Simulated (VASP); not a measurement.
# Ag (Fm-3m) in VASP: single point with r2SCAN

Aim: the single point of Ag with r2SCAN.

All numbers are computed with VASP 6.6.1; they aren't measurements. Logs are shortened: lines on timing, memory, paths and dates and some standing lists are left out, and cuts for length are marked.

## Step 1: The cell of the first run

Symmetry: Fm-3m, No. 225, cubic system. Conventional cell: a = 4.104 Å, b = 4.104 Å, c = 4.104 Å, α = 90.00°, β = 90.00°, γ = 90.00°. Within 3.8 Å of Ag (site symmetry m-3m) lie 12 Ag at 2.90 Å.

## Step 2: Single point, r2SCAN

POSCAR

```
Ag
1.0
    0.0000000000      2.0521598404      2.0521598404
    2.0521598404      0.0000000000      2.0521598404
    2.0521598404      2.0521598404      0.0000000000
Ag
1
Direct
    0.0000000000      0.0000000000      0.0000000000
```

INCAR.step1

```
SYSTEM = Ag
  PREC = Accurate
  ENCUT = 520
  ISMEAR = 0
  SIGMA = 0.1
  LREAL = .FALSE.
  LASPH = .TRUE.
  NELM = 100
  NBANDS = 12
  GGA = PE
  ALGO = Normal
  EDIFF = 1E-4
  LWAVE = .TRUE.
  LCHARG = .FALSE.
```

INCAR.step2

```
SYSTEM = Ag
  PREC = Accurate
  ENCUT = 520
  EDIFF = 1E-7
  ISMEAR = 0
  SIGMA = 0.1
  LREAL = .FALSE.
  LASPH = .TRUE.
  NELM = 100
  ALGO = Normal
  ISIF = 2
  LWAVE = .FALSE.
  LCHARG = .FALSE.
  METAGGA = R2SCAN
  LMIXTAU = .TRUE.
  NBANDS = 12
  ISTART = 1
```

KPOINTS

```
Automatic mesh
0
G
  34 34 34
  0 0 0
```

Potentials or basis: VASP PAW PBE potentials, release 64 (Ag).

Launch:

```
$ cat potpaw_PBE.64/Ag/POTCAR > POTCAR
$ cp INCAR.step1 INCAR
$ mpirun -np 1 vasp_std > vasp.out
$ cp INCAR.step2 INCAR
$ mpirun -np 1 vasp_std > vasp.out
```

OUTCAR:

```text
SYSTEM = Ag
   PREC = Accurate
   ENCUT = 520
   EDIFF = 1E-7
   ISMEAR = 0
   LREAL = .FALSE.
   LASPH = .TRUE.
   NELM = 100
   ISIF = 2
   METAGGA = R2SCAN
   ISTART = 1

 ion  position               nearest neighbor table
   1  0.000  0.000  0.000-

  LATTYP: Found a face centered cubic cell.
 ALAT       =     4.1043196808

  Lattice vectors:

 A1 = (   0.0000000000,   2.0521598404,   2.0521598404)
 A2 = (   2.0521598404,   0.0000000000,   2.0521598404)
 A3 = (   2.0521598404,   2.0521598404,   0.0000000000)

Analysis of symmetry for initial positions (statically):
=====================================================================
 Subroutine PRICEL returns:
 Original cell was already a primitive cell.

 Routine SETGRP: Setting up the symmetry group for a
 face centered cubic supercell.

 Subroutine GETGRP returns: Found 48 space group operations
 (whereof 48 operations were pure point group operations)
 out of a pool of 48 trial point group operations.

The static configuration has the point symmetry O_h .

Analysis of symmetry for dynamics (positions and initial velocities):
=====================================================================
 Subroutine PRICEL returns:
 Original cell was already a primitive cell.

 Routine SETGRP: Setting up the symmetry group for a
 face centered cubic supercell.

 Subroutine GETGRP returns: Found 48 space group operations
 (whereof 48 operations were pure point group operations)
 out of a pool of 48 trial point group operations.

The dynamic configuration has the point symmetry O_h .

 Subroutine INISYM returns: Found 48 space group operations
 (whereof 48 operations are pure point group operations),
 and found     1 'primitive' translations

----------------------------------------------------------------------------------------

                                     Primitive cell

  volume of cell :      17.2848

  direct lattice vectors                    reciprocal lattice vectors
     0.000000000  2.052159840  2.052159840    -0.243645739  0.243645739  0.243645739
     2.052159840  0.000000000  2.052159840     0.243645739 -0.243645739  0.243645739
     2.052159840  2.052159840  0.000000000     0.243645739  0.243645739 -0.243645739

  length of vectors
     2.902192278  2.902192278  2.902192278     0.422006798  0.422006798  0.422006798

  position of ions in fractional coordinates (direct lattice)
     0.000000000  0.000000000  0.000000000

  ion indices of the primitive-cell ions
   primitive index   ion index
                 1           1

----------------------------------------------------------------------------------------

 KPOINTS: Automatic mesh

Automatic generation of k-mesh.
 Grid dimensions read from file:
 generate k-points for:   34   34   34

 Generating k-lattice:

  Cartesian coordinates                     Fractional coordinates (reciprocal lattice)
    -0.007166051  0.007166051  0.007166051     0.029411765  0.000000000  0.000000000
     0.007166051 -0.007166051  0.007166051     0.000000000  0.029411765  0.000000000
     0.007166051  0.007166051 -0.007166051     0.000000000  0.000000000  0.029411765

  Length of vectors
     0.012411965  0.012411965  0.012411965

  Shift w.r.t. Gamma in fractional coordinates (k-lattice)
     0.000000000  0.000000000  0.000000000

 Subroutine IBZKPT returns following result:
 ===========================================

 Found   1059 irreducible k-points:

 Following reciprocal coordinates:
            Coordinates               Weight
  0.000000  0.000000  0.000000      1.000000
  0.029412  0.000000  0.000000      8.000000
  0.058824  0.000000  0.000000      8.000000
  0.088235  0.000000  0.000000      8.000000
  0.117647  0.000000  0.000000      8.000000
  0.147059  0.000000  0.000000      8.000000
[... 16 lines left out ...]
  0.147059  0.029412  0.000000     24.000000
  0.176471  0.029412  0.000000     24.000000
 [... further k-points ...]
   k-points           NKPTS =   1059   k-points in BZ     NKDIM =   1059   number of bands    NBANDS=     12
   number of dos      NEDOS =    301   number of ions     NIONS =      1
   total plane-waves  NPLWV =  13824
   dimension x,y,z NGX =    24 NGY =   24 NGZ =   24
   dimension x,y,z NGXF=    48 NGYF=   48 NGZF=   48
   ions per type =               1
   NGX,Y,Z   is equivalent  to a cutoff of  13.75, 13.75, 13.75 a.u.
   NGXF,Y,Z  is equivalent  to a cutoff of  27.50, 27.50, 27.50 a.u.
 SYSTEM =  Ag
   PREC   = accura    normal or accurate (medium, high low for compatibility)
   ISTART =      1    job   : 0-new  1-cont  2-samecut
   ICHARG =      0    charge: 1-file 2-atom 10-const
   ISPIN  =      1    spin polarized calculation?
   LNONCOLLINEAR =      F non collinear calculations
   LSORBIT =      F    spin-orbit coupling
   LASPH  =      T    aspherical Exc in radial PAW
   ENCUT  =  520.0 eV  38.22 Ry    6.18 a.u.   5.40  5.40  5.40*2*pi/ulx,y,z
   NELM   =    100;   NELMIN=  2; NELMDL=  0     # of ELM steps
   EDIFF  = 0.1E-06   stopping-criterion for ELM
   LREAL  =      F    real-space projection
   EDIFFG = 0.1E-05   stopping-criterion for IOM
   NSW    =      0    number of steps for IOM
   IBRION =     -1    ionic relax: 0-MD 1-quasi-New 2-CG
   NFREE  =      0    steps in history (QN), initial steepest desc. (CG)
   ISIF   =      2    stress and relaxation
   ISYM   =      2    0-nonsym 1-usesym 2-fastsym
   POTIM  = 0.5000    time-step for ionic-motion
   TEBEG  =    0.0;   TEEND  =   0.0 temperature during run
   PSTRESS=    0.0 pullay stress
   NELECT =      11.0000    total number of electrons
   NUPDOWN=      -1.0000    fix difference up-down
   EMIN   =  10.00;   EMAX   =-10.00  energy-range for DOS
   EFERMI =   0.00;   METHOD = LEGACY
   ISMEAR =     0;   SIGMA  =   0.10  broadening in eV -4-tet -1-fermi 0-gaus
   EFERMI_NEDOS =   21; number of points for ismear=-14 and -15
   IALGO  =     38    algorithm
   IMIX   =      4    mixing-type and parameters
     AMIX     =   0.40;   BMIX     =  1.00
     AMIX_MAG =   1.60;   BMIX_MAG =  1.00
  volume/ion in A,a.u.               =      17.28       116.64
  Fermi-wavevector in a.u.,A,eV,Ry     =   1.408157  2.661032 26.979092  1.982907
  Thomas-Fermi vector in A             =   2.530344
   LORBIT       =      0    0 simple, 1 ext, 2 COOP (PROOUT), +10 PAW based schemes
   METAGGA = R2SCAN    functional components
   LHFCALC =     F    Hartree Fock is set to
   AEXX    =    0.0000 exact exchange contribution
   IVDW    =     0    specifies the selected vdW correction
   LEPSILON=     F    determine dielectric tensor
   LRPA    =     F    only Hartree local field effects (RPA)
 non-spin polarized calculation
 Gauss-broadening in eV      SIGMA  =   0.10
  energy-cutoff  :      520.00
  volume of cell :       17.28
 maximum number of plane-waves:       487
 NGX is ok and might be reduce to    24

 number of electron      10.9999999 magnetization

 Free energy of the ion-electron system (eV)
  ---------------------------------------------------
  ext. energy  EPLUGINS =         0.00000000
  ---------------------------------------------------
  free energy    TOTEN  =       -21.35774067 eV

  energy without entropy =      -21.35616200  energy(sigma->0) =      -21.35695134

 E-fermi :   8.3034     XC(G=0): -12.8740

 val. band max:        8.2991936796   @ k =  -0.2647   0.2647   0.0588
 cond. band min:       8.3061249546   @ k =  -0.3235   0.2059   0.0294
 fundamental gap:      0.0069312749
 Fermi energy:         8.3034280548

 k-point     1 :       0.0000    0.0000    0.0000
  band No.  band energies     occupation
      1       0.3882      2.00000
      2       3.1545      2.00000
      3       3.1545      2.00000
      4       3.1545      2.00000
      5       4.1739      2.00000
      6       4.1739      2.00000
      7      24.8625      0.00000
      8      28.5069      0.00000
      9      28.5069      0.00000
     10      28.5069      0.00000
     11      33.4351      0.00000
     12      34.3942      0.00000

 k-point     2 :       0.0294    0.0000    0.0000
  band No.  band energies     occupation
      1       0.4161      2.00000
      2       3.1480      2.00000
      3       3.1622      2.00000
      4       3.1622      2.00000
      5       4.1708      2.00000
      6       4.1708      2.00000
      7      24.8690      0.00000
      8      28.2260      0.00000
      9      28.5161      0.00000
     10      28.5161      0.00000
     11      33.5673      0.00000
     12      34.3696      0.00000

 k-point     3 :       0.0588    0.0000    0.0000
  band No.  band energies     occupation
      1       0.4989      2.00000
      2       3.1299      2.00000
      3       3.1846      2.00000
      4       3.1846      2.00000
      5       4.1625      2.00000
      6       4.1625      2.00000
      7      24.8723      0.00000
      8      27.5402      0.00000
      9      28.5422      0.00000
     10      28.5422      0.00000
     11      33.4532      0.00000
     12      34.2889      0.00000
[... 286 lines left out ...]
 k-point    23 :       0.1471    0.0294    0.0000
  band No.  band energies     occupation
      1       0.9812      2.00000
      2       3.0446      2.00000
      3       3.3022      2.00000
      4       3.3063      2.00000
      5       4.0897      2.00000
      6       4.1883      2.00000
      7      23.9721      0.00000
      8      25.8492      0.00000
      9      28.1025      0.00000
     10      29.0309      0.00000
     11      32.0954      0.00000
     12      33.7277      0.00000

 k-point    24 :       0.1765    0.0294    0.0000
  band No.  band energies     occupation
      1       1.2130      2.00000
      2       3.0444      2.00000
      3       3.3433      2.00000
      4       3.3443      2.00000
      5       4.0936      2.00000
      6       4.2067      2.00000
      7      22.9754      0.00000
      8      25.7304      0.00000
      9      28.0191      0.00000
     10      29.2090      0.00000
     11      31.6228      0.00000
     12      33.4654      0.00000

 [... further k-points ...]
[... 5 lines left out ...]
  --------------------------------------------------------------------------------------
  -------------------------------------------------------------------------------------
  Total        0.0145014      0.0145014      0.0145014      0.0000000      0.0000000      0.0000000
  in kB        1.3441779      1.3441779      1.3441779      0.0000000      0.0000000      0.0000000
  external PRESSURE =       1.3441779 kB  Pullay stress =       0.0000000 kB

 VOLUME and BASIS-vectors are now :
 -----------------------------------------------------------------------------
  energy-cutoff  :      520.00
  volume of cell :       17.28
      direct lattice vectors                 reciprocal lattice vectors
     0.000000000  2.052159840  2.052159840    -0.243645739  0.243645739  0.243645739
     2.052159840  0.000000000  2.052159840     0.243645739 -0.243645739  0.243645739
     2.052159840  2.052159840  0.000000000     0.243645739  0.243645739 -0.243645739

 POSITION                                       TOTAL-FORCE (eV/Angst)
 -----------------------------------------------------------------------------------
      0.00000      0.00000      0.00000         0.000000      0.000000     -0.000000
 -----------------------------------------------------------------------------------
    total drift:                               -0.000000      0.000000      0.000000

  FREE ENERGIE OF THE ION-ELECTRON SYSTEM (eV)
  ---------------------------------------------------
  free  energy   TOTEN  =       -21.3577406675 eV

  energy  without entropy=      -21.3561620044  energy(sigma->0) =      -21.35695134
```

Wall time 17 min (1 thread of Intel Xeon (Emerald Rapids), shared host); peak memory 0.33 GiB.

Results:

| Quantity | Value |
| --- | --- |
| Free energy | -21.3577 eV |
| Pressure | 0.1 GPa |
| Band gap on the k mesh | zero (an odd number of electrons rules out a gap without spin polarisation) |

Caveat: the PAW data sets were made with another functional, which shifts forces and pressure a little.
